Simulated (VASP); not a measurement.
# TiH: relaxation of volume and atoms at fixed shape with LDA

TiH:

```
Ti H
1.0
     2.94749    0.00000    0.00000
     0.00000    2.94749    0.00000
     0.00000    0.00000    4.56814
Ti H
2 2
Direct
  0.50000 0.00000 0.50000
  0.00000 0.50000 0.00000
  0.00000 0.00000 0.25000
  0.00000 0.00000 0.75000
```

| Item | Value |
| --- | --- |
| Program | VASP 6.6.1 |
| Task | relaxation of volume and atoms at fixed shape |
| Functional | LDA |
| Potentials or basis | VASP PAW LDA potentials, release 64 (Ti_sv, H) |
| Cutoff | 500 eV |
| k mesh | 6 × 6 × 4 |
| Occupations | fermi-dirac, width 0.02 eV |
| Spin | no spin polarisation |
| Dipole correction | no |
| Further INCAR settings | ALGO = Normal; EDIFF = 1e-07; IBRION = 2; EDIFFG = -0.01; NSW = 60; ISIF = 8 |

The relaxed volume is 9.42 Å³/atom. The relaxed cell is a = 2.897 Å, b = 2.897 Å, c = 4.490 Å, α = 90.00°, β = 90.00°, γ = 90.00°. The space group after relaxing (to 0.1 Å) is P4_2/mmc (No. 131) and the energy gained by relaxing is 11.0 meV/atom. The ionic steps are 3 and the pressure after relaxing is 0.0 GPa. The band gap on the k mesh is zero (bands 13 and 14 overlap by 0.77 eV).

Stress tensor (GPa, compression positive):
```
-0.59  0.00  0.00
 0.00 -0.59  0.00
 0.00  0.00  1.21
```

Step by step:
| step | energy change (eV) | largest force (eV/Å) | pressure (GPa) | volume (Å³) |
| --- | --- | --- | --- | --- |
| 1 | 0.0000 | 0.0000 | -6.79 | 39.69 |
| 2 | -0.0421 | 0.0000 | 1.50 | 37.32 |
| 3 | -0.0438 | 0.0000 | 0.01 | 37.70 |

Final structure:
```yaml
crystal:
  lattice:
    - [2.89738, 0.00000, 0.00000]
    - [0.00000, 2.89738, 0.00000]
    - [0.00000, 0.00000, 4.49048]
  atoms:
    - { symbol: Ti, position: [0.50000, 0.00000, 0.50000] }
    - { symbol: Ti, position: [0.00000, 0.50000, 0.00000] }
    - { symbol: H, position: [0.00000, 0.00000, 0.25000] }
    - { symbol: H, position: [0.00000, 0.00000, 0.75000] }
```

Levels at points of the mesh, in eV from the Fermi level:
```csv
k point,band 10,band 11,band 12,band 13,band 14,band 15,band 16,band 17
"(0.00, 0.00, 0.00)",-3.62,-2.80,-2.46,0.03,0.62,0.62,1.68,2.54
"(0.50, 0.00, 0.00)",-5.21,-2.07,-0.72,-0.51,-0.14,1.42,1.59,1.79
"(0.50, 0.50, 0.00)",-4.14,-2.68,-2.68,-1.55,2.78,3.09,3.09,3.11
"(0.00, 0.00, 0.50)",-7.26,-1.37,-1.37,0.07,0.07,1.45,1.45,1.94
"(0.50, 0.00, 0.50)",-4.46,-2.52,-0.13,0.23,0.23,0.57,0.99,2.86
"(0.50, 0.50, 0.50)",-5.35,-1.85,-1.85,-0.27,-0.27,1.54,1.54,3.64
```

Run time: 45 s on 1 thread of Intel Xeon 8481C, on a shared host, peak memory 0.15 GiB.
